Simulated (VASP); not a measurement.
Wanted: the native input for a VASP 6.6.1 run.

```
Task                   : electric field gradients
Functional             : PBEsol
Potentials or basis    : VASP PAW PBE potentials, release 64 (B, H)
Cutoff                 : 520 eV
k mesh                 : 7 × 7 × 7
Occupations            : fermi-dirac, width 0.05 eV
Spin                   : no spin polarisation
Dipole correction      : no
Further INCAR settings : ALGO = Fast; EDIFF = 1e-08; NBANDS = 25
```

The structure of B5H9 lies in POSCAR:

```
B5H9
1.0
   -3.6229682900      3.6229682900      2.6550364400
    3.6229682900     -3.6229682900      2.6550364400
    3.6229682900      3.6229682900     -2.6550364400
B H
5 9
Direct
    0.2303706200      0.2303706200      0.0000000000
    0.1933508700      0.0189337500      0.1744171200
    0.8445166300      0.0189337500      0.8255828800
    0.0189337500      0.1933508700      0.1744171200
    0.0189337500      0.8445166300      0.8255828800
    0.4531173700      0.4531173700      0.0000000000
    0.3811923600      0.0446660000      0.3365263600
    0.7081396400      0.0446660000      0.6634736400
    0.0446660000      0.3811923600      0.3365263600
    0.0446660000      0.7081396400      0.6634736400
    0.9812044700      0.7183520300      0.0000000000
    0.7183520300      0.9812044700      0.0000000000
    0.7183520300      0.7183520300      0.7371475600
    0.9812044700      0.9812044700      0.2628524400
```

These files were run (other wordings do the same):

INCAR

```
SYSTEM = B5H9
PREC = Accurate ; ENCUT = 520
EDIFF = 1E-8 ; ISMEAR = -1
SIGMA = 0.05 ; LREAL = .FALSE.
LASPH = .TRUE. ; NELM = 100
ALGO = Fast ; ISIF = 2
LWAVE = .FALSE. ; LCHARG = .FALSE.
GGA = PS ; LEFG = .TRUE.
NBANDS = 25
```

KPOINTS

```
regular mesh
0
G
  7 7 7
  0 0 0
```

Potentials or basis: VASP PAW PBE potentials, release 64 (B, H).

Launch:

```console
$ cat potpaw_PBE.64/B/POTCAR potpaw_PBE.64/H/POTCAR > POTCAR
$ mpirun -np 1 vasp_std > vasp.out
```

It gave:

```json
{
  "Pressure": "0.8 GPa",
  "Largest force": "0.431 eV/Å",
  "Band gap on the k mesh": "5.65 eV (least direct gap 5.84 eV)",
  "Largest electric field gradient by atom": "B -8.5, -22.1 (each value once); H +21.9, +20.9, -9.9 (each value once) V/Å²"
}
```

Caveat: without QUAD_EFG the Cq values of the log hold for a quadrupole moment of 1 mb, not for the nuclei; the PAW data sets were made with another functional, which shifts forces and pressure a little; an odd mesh through Γ misses points on the zone boundary, where band edges can lie.

It took 2.5 min on 1 thread of Intel(R) Xeon(R) 6975P-C (Granite Rapids), on a shared host, peak memory 0.36 GiB.
